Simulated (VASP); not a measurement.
# PrScO (Immm) in VASP: single point with PBE

Aim: the single point of PrScO with PBE.

All numbers are computed with VASP 6.6.1; they aren't measurements. Logs are shortened: lines on timing, memory, paths and dates and some standing lists are left out, and cuts for length are marked.

### 1 The cell of the first run

Symmetry: Immm, No. 71, orthorhombic system. The conventional cell has a = 4.011 Å, b = 5.163 Å, c = 7.351 Å, α = 90.00°, β = 90.00°, γ = 90.00°. Within 3.4 Å of Pr (site symmetry mmm) lie 2 O at 2.58 Å and 4 Sc at 3.27 Å. Within 2.7 Å of Sc (site symmetry mmm) lie 2 O at 2.01 Å. O (site symmetry mmm) has 2 Sc at 2.01 Å and 2 Pr at 2.58 Å within 2.7 Å.

The cell was generated, and may not be a known phase.

### 2 Single point, PBE

File INCAR:

```
SYSTEM = PrScO
PREC = Accurate ; ENCUT = 600
EDIFF = 1E-6 ; ISMEAR = 0
SIGMA = 0.2 ; LREAL = .False.
LASPH = .True. ; NELM = 200
ALGO = Normal ; ISIF = 2
LWAVE = .False. ; LCHARG = .True.
GGA = PE ; LELF = .True.
LVHAR = .True. ; NBANDS = 21
GGA_COMPAT = .False. ; LMAXMIX = 6
```

File KPOINTS:

```
Automatic mesh
0
Gamma
  6 6 6
  0 0 0
```

File POSCAR:

```
PrScO
1.0
   -2.0056400940      3.6753935761      2.5813570178
    2.0056400940     -3.6753935761      2.5813570178
    2.0056400940      3.6753935761     -2.5813570178
Pr Sc O
1 1 1
Direct
    0.5000000000      0.5000000000      0.0000000000
    0.0000000000      0.5000000000      0.5000000000
    0.0000000000      0.0000000000      0.0000000000
```

Potentials or basis: VASP PAW PBE potentials, release 64 (Pr_3, Sc_sv, O), 4f in core.

Started as:

```console
$ cat potpaw_PBE.64/Pr_3/POTCAR potpaw_PBE.64/Sc_sv/POTCAR potpaw_PBE.64/O/POTCAR > POTCAR
$ mpirun -np 1 vasp_std > vasp.out
```

OUTCAR:

```text
SYSTEM = PrScO
   PREC = Accurate
   ENCUT = 600
   EDIFF = 1E-6
   ISMEAR = 0
   LREAL = .False.
   LASPH = .True.
   NELM = 200
   ISIF = 2
   GGA = PE

 ion  position               nearest neighbor table
   1  0.500  0.500  0.000-   3 2.58   3 2.58   2 3.27   2 3.27   2 3.27   2 3.27   2 3.68   2 3.68

   2  0.000  0.500  0.500-   3 2.01   3 2.01   1 3.27   1 3.27   1 3.27   1 3.27   1 3.68   1 3.68

   3  0.000  0.000  0.000-   2 2.01   2 2.01   1 2.58   1 2.58

  LATTYP: Found a body centered orthorhombic cell.
 ALAT       =     4.0112801880
 B/A-ratio  =     1.2870489703
 C/A-ratio  =     1.8325289702

  Lattice vectors:

 A1 = (   2.0056400940,  -3.6753935761,  -2.5813570178)
 A2 = (  -2.0056400940,  -3.6753935761,   2.5813570178)
 A3 = (  -2.0056400940,   3.6753935761,  -2.5813570178)

Analysis of symmetry for initial positions (statically):
=====================================================================
 Subroutine PRICEL returns:
 Original cell was already a primitive cell.

 Routine SETGRP: Setting up the symmetry group for a
 body centered orthorhombic supercell.

 Subroutine GETGRP returns: Found  8 space group operations
 (whereof  8 operations were pure point group operations)
 out of a pool of  8 trial point group operations.

The static configuration has the point symmetry D_2h.

Analysis of symmetry for dynamics (positions and initial velocities):
=====================================================================
 Subroutine PRICEL returns:
 Original cell was already a primitive cell.

 Routine SETGRP: Setting up the symmetry group for a
 body centered orthorhombic supercell.

 Subroutine GETGRP returns: Found  8 space group operations
 (whereof  8 operations were pure point group operations)
 out of a pool of  8 trial point group operations.

The dynamic configuration has the point symmetry D_2h.

 Subroutine INISYM returns: Found  8 space group operations
 (whereof  8 operations are pure point group operations),
 and found     1 'primitive' translations

----------------------------------------------------------------------------------------

                                     Primitive cell

  volume of cell :      76.1141

  direct lattice vectors                    reciprocal lattice vectors
    -2.005640094  3.675393576  2.581357018     0.000000000  0.136039853  0.193696570
     2.005640094 -3.675393576  2.581357018     0.249296971  0.000000000  0.193696570
     2.005640094  3.675393576 -2.581357018     0.249296971  0.136039853  0.000000000

  length of vectors
     4.918791943  4.918791943  4.918791943     0.236696436  0.315701348  0.283999685

  position of ions in fractional coordinates (direct lattice)
     0.500000000  0.500000000  0.000000000
     0.000000000  0.500000000  0.500000000
     0.000000000  0.000000000  0.000000000

  ion indices of the primitive-cell ions
   primitive index   ion index
                 1           1
                 2           2
                 3           3

----------------------------------------------------------------------------------------

 KPOINTS: Automatic mesh

Automatic generation of k-mesh.
 Grid dimensions read from file:
 generate k-points for:    6    6    6

 Generating k-lattice:

  Cartesian coordinates                     Fractional coordinates (reciprocal lattice)
     0.000000000  0.022673309  0.032282762     0.166666667  0.000000000  0.000000000
     0.041549495  0.000000000  0.032282762     0.000000000  0.166666667  0.000000000
     0.041549495  0.022673309  0.000000000     0.000000000  0.000000000  0.166666667

  Length of vectors
     0.039449406  0.052616891  0.047333281

  Shift w.r.t. Gamma in fractional coordinates (k-lattice)
     0.000000000  0.000000000  0.000000000

 Subroutine IBZKPT returns following result:
 ===========================================

 Found     46 irreducible k-points:

 Following reciprocal coordinates:
            Coordinates               Weight
  0.000000  0.000000  0.000000      1.000000
  0.166667  0.000000 -0.000000      4.000000
  0.333333  0.000000  0.000000      4.000000
  0.500000  0.000000 -0.000000      2.000000
  0.000000  0.166667  0.000000      4.000000
  0.166667  0.166667 -0.000000      8.000000
[... 16 lines left out ...]
 -0.166667  0.166667  0.166667      2.000000
  0.166667  0.333333  0.166667      4.000000
 [... further k-points ...]
   k-points           NKPTS =     46   k-points in BZ     NKDIM =     46   number of bands    NBANDS=     21
   number of dos      NEDOS =    301   number of ions     NIONS =      3
   total plane-waves  NPLWV =  64000
   dimension x,y,z NGX =    40 NGY =   40 NGZ =   40
   dimension x,y,z NGXF=    80 NGYF=   80 NGZF=   80
   ions per type =               1   1   1
   NGX,Y,Z   is equivalent  to a cutoff of  13.52, 13.52, 13.52 a.u.
   NGXF,Y,Z  is equivalent  to a cutoff of  27.04, 27.04, 27.04 a.u.
 SYSTEM =  PrScO
   PREC   = accura    normal or accurate (medium, high low for compatibility)
   ISTART =      0    job   : 0-new  1-cont  2-samecut
   ICHARG =      2    charge: 1-file 2-atom 10-const
   ISPIN  =      1    spin polarized calculation?
   LNONCOLLINEAR =      F non collinear calculations
   LSORBIT =      F    spin-orbit coupling
   LASPH  =      T    aspherical Exc in radial PAW
   ENCUT  =  600.0 eV  44.10 Ry    6.64 a.u.   9.82  9.82  9.82*2*pi/ulx,y,z
   NELM   =    200;   NELMIN=  2; NELMDL= -5     # of ELM steps
   EDIFF  = 0.1E-05   stopping-criterion for ELM
   LREAL  =      F    real-space projection
   EDIFFG = 0.1E-04   stopping-criterion for IOM
   NSW    =      0    number of steps for IOM
   IBRION =     -1    ionic relax: 0-MD 1-quasi-New 2-CG
   NFREE  =      0    steps in history (QN), initial steepest desc. (CG)
   ISIF   =      2    stress and relaxation
   ISYM   =      2    0-nonsym 1-usesym 2-fastsym
   POTIM  = 0.5000    time-step for ionic-motion
   TEBEG  =    0.0;   TEEND  =   0.0 temperature during run
   PSTRESS=    0.0 pullay stress
   NELECT =      28.0000    total number of electrons
   NUPDOWN=      -1.0000    fix difference up-down
   EMIN   =  10.00;   EMAX   =-10.00  energy-range for DOS
   EFERMI =   0.00;   METHOD = LEGACY
   ISMEAR =     0;   SIGMA  =   0.20  broadening in eV -4-tet -1-fermi 0-gaus
   EFERMI_NEDOS =   21; number of points for ismear=-14 and -15
   IALGO  =     38    algorithm
   IMIX   =      4    mixing-type and parameters
     AMIX     =   0.40;   BMIX     =  1.00
     AMIX_MAG =   1.60;   BMIX_MAG =  1.00
  volume/ion in A,a.u.               =      25.37       171.21
  Fermi-wavevector in a.u.,A,eV,Ry     =   1.173021  2.216689 18.721328  1.375979
  Thomas-Fermi vector in A             =   2.309441
   LORBIT       =      0    0 simple, 1 ext, 2 COOP (PROOUT), +10 PAW based schemes
   GGA     = PE    functional components
   LHFCALC =     F    Hartree Fock is set to
   AEXX    =    0.0000 exact exchange contribution
   IVDW    =     0    specifies the selected vdW correction
   LEPSILON=     F    determine dielectric tensor
   LRPA    =     F    only Hartree local field effects (RPA)
 non-spin polarized calculation
 Gauss-broadening in eV      SIGMA  =   0.20
  energy-cutoff  :      600.00
  volume of cell :       76.11
 maximum number of plane-waves:      2559
   NGX = 19   NGY = 19   NGZ = 19

 number of electron      27.9999998 magnetization

 Free energy of the ion-electron system (eV)
  ---------------------------------------------------
  ext. energy  EPLUGINS =         0.00000000
  ---------------------------------------------------
  free energy    TOTEN  =       -19.96245849 eV

  energy without entropy =      -19.88154329  energy(sigma->0) =      -19.92200089

 E-fermi :   3.1630     XC(G=0):  -9.2495

 val. band max:        3.1592068775   @ k =  -0.1667   0.3333   0.0000
 cond. band min:       3.2011380579   @ k =  -0.1667   0.3333   0.1667
 fundamental gap:      0.0419311804
 Fermi energy:         3.1630321671

 k-point     1 :       0.0000    0.0000    0.0000
  band No.  band energies     occupation
      1     -46.4894      2.00000
      2     -33.5287      2.00000
      3     -25.2296      2.00000
      4     -25.1988      2.00000
      5     -25.1492      2.00000
      6     -15.8610      2.00000
[... 13 lines left out ...]
     20       6.8177      0.00000
     21       7.3528      0.00000

 k-point     2 :       0.1667    0.0000   -0.0000
  band No.  band energies     occupation
      1     -46.4894      2.00000
      2     -33.5283      2.00000
      3     -25.2301      2.00000
      4     -25.1968      2.00000
      5     -25.1491      2.00000
      6     -16.3246      2.00000
[... 13 lines left out ...]
     20       6.6744      0.00000
     21       6.9687      0.00000

 k-point     3 :       0.3333    0.0000    0.0000
  band No.  band energies     occupation
      1     -46.4892      2.00000
      2     -33.5274      2.00000
      3     -25.2311      2.00000
      4     -25.1929      2.00000
      5     -25.1489      2.00000
      6     -16.7145      2.00000
[... 13 lines left out ...]
     20       6.2320      0.00000
     21       6.5350      0.00000

 k-point     4 :       0.5000    0.0000   -0.0000
  band No.  band energies     occupation
      1     -46.4892      2.00000
      2     -33.5270      2.00000
      3     -25.2316      2.00000
      4     -25.1910      2.00000
      5     -25.1488      2.00000
      6     -16.8527      2.00000
[... 13 lines left out ...]
     20       5.6566      0.00000
     21       6.2964      0.00000

 k-point     5 :       0.0000    0.1667    0.0000
  band No.  band energies     occupation
      1     -46.4884      2.00000
      2     -33.5244      2.00000
      3     -25.2289      2.00000
      4     -25.2046      2.00000
      5     -25.1945      2.00000
      6     -16.1933      2.00000
[... 13 lines left out ...]
     20       6.7162      0.00000
     21       7.2314      0.00000
[... 382 lines left out ...]
     20       6.0482      0.00000
     21       6.6417      0.00000

 k-point    22 :       0.3333    0.1667    0.1667
  band No.  band energies     occupation
      1     -46.4864      2.00000
      2     -33.5134      2.00000
      3     -25.3184      2.00000
      4     -25.2276      2.00000
      5     -25.1931      2.00000
      6     -16.4444      2.00000
[... 13 lines left out ...]
     20       6.1621      0.00000
     21       6.5801      0.00000

 k-point    23 :      -0.1667    0.1667    0.1667
  band No.  band energies     occupation
      1     -46.4865      2.00000
      2     -33.5167      2.00000
      3     -25.3072      2.00000
      4     -25.2269      2.00000
      5     -25.1915      2.00000
      6     -15.6028      2.00000
[... 13 lines left out ...]
     20       6.5874      0.00000
     21       6.7790      0.00000

 k-point    24 :       0.1667    0.3333    0.1667
  band No.  band energies     occupation
      1     -46.4855      2.00000
      2     -33.5089      2.00000
      3     -25.3723      2.00000
      4     -25.2264      2.00000
      5     -25.1938      2.00000
      6     -16.3203      2.00000
[... 13 lines left out ...]
     20       6.5697      0.00000
     21       6.8903      0.00000

 [... further k-points ...]
[... 5 lines left out ...]
  --------------------------------------------------------------------------------------
  -------------------------------------------------------------------------------------
  Total        0.4383169      0.0154051     -0.0904860      0.0000000      0.0000000     -0.0000000
  in kB        9.2264350      0.3242724     -1.9047016      0.0000000      0.0000000     -0.0000000
  external PRESSURE =       2.5486686 kB  Pullay stress =       0.0000000 kB

 VOLUME and BASIS-vectors are now :
 -----------------------------------------------------------------------------
  energy-cutoff  :      600.00
  volume of cell :       76.11
      direct lattice vectors                 reciprocal lattice vectors
    -2.005640094  3.675393576  2.581357018     0.000000000  0.136039853  0.193696570
     2.005640094 -3.675393576  2.581357018     0.249296971  0.000000000  0.193696570
     2.005640094  3.675393576 -2.581357018     0.249296971  0.136039853  0.000000000

 POSITION                                       TOTAL-FORCE (eV/Angst)
 -----------------------------------------------------------------------------------
      0.00000      0.00000      2.58136        -0.000000      0.000000     -0.000000
      2.00564      0.00000      0.00000         0.000000     -0.000000      0.000000
      0.00000      0.00000      0.00000         0.000000     -0.000000      0.000000
 -----------------------------------------------------------------------------------
    total drift:                               -0.000000     -0.000000      0.000000

  FREE ENERGIE OF THE ION-ELECTRON SYSTEM (eV)
  ---------------------------------------------------
  free  energy   TOTEN  =       -19.9624584876 eV

  energy  without entropy=      -19.8815432929  energy(sigma->0) =      -19.92200089
```

It took 2.1 min on 1 thread of Intel Xeon Platinum 8259CL at 2.50GHz (Skylake/Cascade Lake), shared host; peak memory 0.3 GiB.

What came out:

* Free energy: -19.9625 eV
* Pressure: 0.3 GPa
* Band gap on the k mesh: zero (bands 14 and 15 overlap by 0.93 eV)

Caveat: spin-orbit coupling is left out, which moves the levels of the heavy elements; the 4f electrons are frozen in the core, so they carry no moment and show no levels; the run has no spin polarisation. With open d or f shells a metallic result of PBE can be an artefact of self-interaction; +U or a hybrid may open a gap.

The gap in the log of VASP goes by the Fermi energy; the results here count the filled bands.